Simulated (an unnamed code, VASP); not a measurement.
WSe2: VASP beside the unnamed code

```
Se W
1.0
     3.25630    0.00000    0.00000
    -1.62815    2.82004    0.00000
     0.00000    0.00000   26.54000
Se W
2 1
Direct
  0.66667 0.33333 0.29027
  0.66667 0.33333 0.41672
  0.33333 0.66667 0.35350
```

Alike in both runs: task single point; functional PBEsol; k mesh 12 × 12 × 1; occupations gaussian, width 0.04 eV; no spin polarisation.

|  | VASP | unnamed code |
| --- | --- | --- |
| version | VASP 6.6.1 | unnamed code |
| potentials or method | VASP PAW PBE potentials, release 64 (Se, W_sv), cutoff 400 eV | scalar-relativistic, plane waves, PAW |
| valence electrons in the cell | 26 | 46 |

|  | VASP | unnamed code | unnamed code less VASP |
| --- | --- | --- | --- |
| gap on the k mesh at the Fermi level (eV) | 1.66 | 1.66 | -0.002 |
| least direct gap on the mesh (eV) | 1.75 | 1.75 | +0.004 |
| rms of the force components (eV/Å) | 0.030 | 0.002 | -0.0281 |

VASP's potentials were made for PBE, not for PBEsol, and the unnamed code warns of the same on its side. VASP's potentials hold 26 valence electrons a cell and the unnamed code's 46, so a difference there can come from the potentials and not from the codes. The unnamed code's warnings: xc potential rough in thin density.

Neither program's run includes spin-orbit coupling.

Cost of the runs:

|  | VASP | unnamed code |
| --- | --- | --- |
| wall time | not given | 11 s |
| run on | 1 core | 2 threads |
| processor | Intel Xeon Platinum 8375C (Ice Lake) | Intel Xeon Platinum 8259CL (Skylake/Cascade Lake) |
| launch command | `mpirun -np 1 vasp_std > vasp.out` | `dft run input.yaml --threads 2 --pin off --max-ram 5120MiB --backend cpu --events-out ev --progress --plain --runs-dir out` |

Each time is that of a single run on a shared host, so it is rough. A time includes anything else that the run computed. The unnamed code was a development build. These times show the scale of the cost.
